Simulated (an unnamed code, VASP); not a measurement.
## Two plane-wave programs on W32F

POSCAR

```
W32F
1.0
    0.0000000000      6.3684112200      6.3684112200
    6.3684112200      0.0000000000      6.3684112200
    6.3684112200      6.3684112200      0.0000000000
W F
32 1
Direct
   -0.0056294100     -0.0010191900      0.0048318100
    0.1193558100      0.1256970500      0.1314043400
    0.2452919200      0.2530050400      0.2491190000
    0.3633909000      0.3864586500      0.3506952000
    0.0016348600     -0.0002303200      0.5023650200
    0.1224993600      0.1270763300      0.6262957900
    0.2209160700      0.2438114200      0.7782871200
    0.3700577900      0.3797944400      0.8796286900
   -0.0043322300      0.5036902900      0.0035390400
    0.1185830300      0.6312644400      0.1241384200
    0.2466690700      0.7536007900      0.2522530300
    0.3725962600      0.8820483300      0.3750532100
   -0.0037550800      0.5031840300      0.5026738400
    0.1195689700      0.6302810800      0.6291455000
    0.2461542800      0.7541837900      0.7530497000
    0.3729040600      0.8766678400      0.8767091800
    0.4965384200      0.0029032300      0.0029508600
    0.6232794000      0.1265719800      0.1254317600
    0.7498689100      0.2504664000      0.2493333700
    0.8731853400      0.3769437600      0.3764324000
    0.4993894900     -0.0000218500      0.4998154700
    0.6485148500      0.1013345800      0.6358051700
    0.7469502300      0.2533084200      0.7525419900
    0.8678011100      0.3772514600      0.8798490900
    0.4968422900      0.5045605800     -0.0024330200
    0.6227749200      0.6273568000      0.1260154600
    0.7508683600      0.7554779200      0.2483358000
    0.8737806500      0.8760730300      0.3759243300
    0.5060410400      0.5289333700      0.4931618300
    0.6241481400      0.6304918500      0.6266105600
    0.7500797200      0.7482142200      0.7539152600
    0.8750722400      0.8747740400      0.8806240200
    0.4347096800      0.3151421000      0.5644943400
```

The input INCAR.step1:

```
SYSTEM = W32F
ALGO     = Normal         ! electronic algorithm
EDIFF    = 1E-4           ! SCF threshold, eV
ENCUT    = 520            ! plane-wave cutoff, eV
GGA      = PE             ! functional
ISMEAR   = 1              ! smearing method
LASPH    = .TRUE.         ! aspherical terms in the spheres
LCHARG   = .FALSE.        ! write CHGCAR
LREAL    = Auto         
LUSENCCL = .FALSE.      
LWAVE    = .TRUE.         ! write WAVECAR
NBANDS   = 250            ! bands
NELM     = 60             ! most SCF steps
PREC     = Accurate       ! precision mode
SIGMA    = 0.1            ! smearing width, eV
```

INCAR.step2

```
SYSTEM = W32F
ALGO     = Normal         ! electronic algorithm
EDIFF    = 1E-7           ! SCF threshold, eV
ENCUT    = 520            ! plane-wave cutoff, eV
ISIF     = 2              ! what is computed and relaxed
ISMEAR   = 1              ! smearing method
ISTART   = 1            
LASPH    = .TRUE.         ! aspherical terms in the spheres
LCHARG   = .FALSE.        ! write CHGCAR
LMIXTAU  = .TRUE.       
LREAL    = Auto         
LUSENCCL = .FALSE.      
LWAVE    = .FALSE.        ! write WAVECAR
METAGGA  = R2SCAN         ! meta-GGA
NBANDS   = 250            ! bands
NELM     = 60             ! most SCF steps
PREC     = Accurate       ! precision mode
SIGMA    = 0.1            ! smearing width, eV
```

KPOINTS

```
k-points
0
G
  2 2 2
  0 0 0
```

Input for the unnamed code:

```yaml
crystal:
  lattice:
    - [0.0, 6.36841122, 6.36841122]
    - [6.36841122, 0.0, 6.36841122]
    - [6.36841122, 6.36841122, 0.0]
  atoms:
    - { symbol: W, position: [-0.00562941, -0.00101919, 0.00483181] }
    - { symbol: W, position: [0.11935581, 0.12569705, 0.13140434] }
    - { symbol: W, position: [0.24529192, 0.25300504, 0.249119] }
    - { symbol: W, position: [0.3633909, 0.38645865, 0.3506952] }
    - { symbol: W, position: [0.00163486, -0.00023032, 0.50236502] }
    - { symbol: W, position: [0.12249936, 0.12707633, 0.62629579] }
    - { symbol: W, position: [0.22091607, 0.24381142, 0.77828712] }
    - { symbol: W, position: [0.37005779, 0.37979444, 0.87962869] }
    - { symbol: W, position: [-0.00433223, 0.50369029, 0.00353904] }
    - { symbol: W, position: [0.11858303, 0.63126444, 0.12413842] }
    - { symbol: W, position: [0.24666907, 0.75360079, 0.25225303] }
    - { symbol: W, position: [0.37259626, 0.88204833, 0.37505321] }
    - { symbol: W, position: [-0.00375508, 0.50318403, 0.50267384] }
    - { symbol: W, position: [0.11956897, 0.63028108, 0.6291455] }
    - { symbol: W, position: [0.24615428, 0.75418379, 0.7530497] }
    - { symbol: W, position: [0.37290406, 0.87666784, 0.87670918] }
    - { symbol: W, position: [0.49653842, 0.00290323, 0.00295086] }
    - { symbol: W, position: [0.6232794, 0.12657198, 0.12543176] }
    - { symbol: W, position: [0.74986891, 0.2504664, 0.24933337] }
    - { symbol: W, position: [0.87318534, 0.37694376, 0.3764324] }
    - { symbol: W, position: [0.49938949, -2.185e-05, 0.49981547] }
    - { symbol: W, position: [0.64851485, 0.10133458, 0.63580517] }
    - { symbol: W, position: [0.74695023, 0.25330842, 0.75254199] }
    - { symbol: W, position: [0.86780111, 0.37725146, 0.87984909] }
    - { symbol: W, position: [0.49684229, 0.50456058, -0.00243302] }
    - { symbol: W, position: [0.62277492, 0.6273568, 0.12601546] }
    - { symbol: W, position: [0.75086836, 0.75547792, 0.2483358] }
    - { symbol: W, position: [0.87378065, 0.87607303, 0.37592433] }
    - { symbol: W, position: [0.50604104, 0.52893337, 0.49316183] }
    - { symbol: W, position: [0.62414814, 0.63049185, 0.62661056] }
    - { symbol: W, position: [0.75007972, 0.74821422, 0.75391526] }
    - { symbol: W, position: [0.87507224, 0.87477404, 0.88062402] }
    - { symbol: F, position: [0.43470968, 0.3151421, 0.56449434] }
basis:
  ecutwfc: 500
  xc_grid: 2
hamiltonian:
  xc: r2scan
  pseudopotentials: { kind: paw, paw: { folder: soft_1 } }
kpoints:
  mp_grid: { grid: [2, 2, 2] }
scf:
  occupations: { method: methfessel_paxton, width: 0.1 }
  max_iter: 190
output:
  forces: true
  eigenvalues: true
checkpoint:
  write: "../q0.start.r2scan.run"
  compress: false
  write_wavefunctions: false
  write_every: 100000
```

Alike in both runs: task single point; functional r2SCAN; k mesh 2 × 2 × 2; occupations methfessel-paxton of order 1, width 0.1 eV; no spin polarisation.

```csv
,VASP,unnamed code
version,VASP 6.6.1,unnamed code
potentials or method,"VASP PAW PBE potentials, release 64 (W_sv, F)",plane-wave PAW DFT
plane-wave cutoff (eV),520,500
valence electrons in the cell,455,455
```

The unnamed code gave:

```
rms of the force components (eV/Å) : 0.051
```

Task: Which values does VASP return?

Result: rms of the force components (eV/Å): 0.030.

VASP's potentials were made for PBE, not for r2SCAN. Atom by atom the forces differ by 0.025 eV/Å (rms over components). The unnamed code's warnings: structure snapped to symmetry.

The k mesh is coarse, so the values compare programs but aren't converged. Neither program's run includes spin-orbit coupling.

Cost of the runs:

|  | unnamed code | VASP |
| --- | --- | --- |
| wall time | 3.4 s | not given |
| run on | 2 threads | 1 MPI rank |
| processor | AMD EPYC 7R13 (Zen 3) | AMD EPYC 7R13 (Zen 3) |
| GPUs | 1 NVIDIA H100 GPU | 1 NVIDIA H100 GPU |
| launch command | not recorded | `mpirun -np 1 vasp_std > vasp.out` |

Each time is that of a single run on a shared host, so it is rough. A run may also have computed things that aren't shown. The unnamed code was a development build.
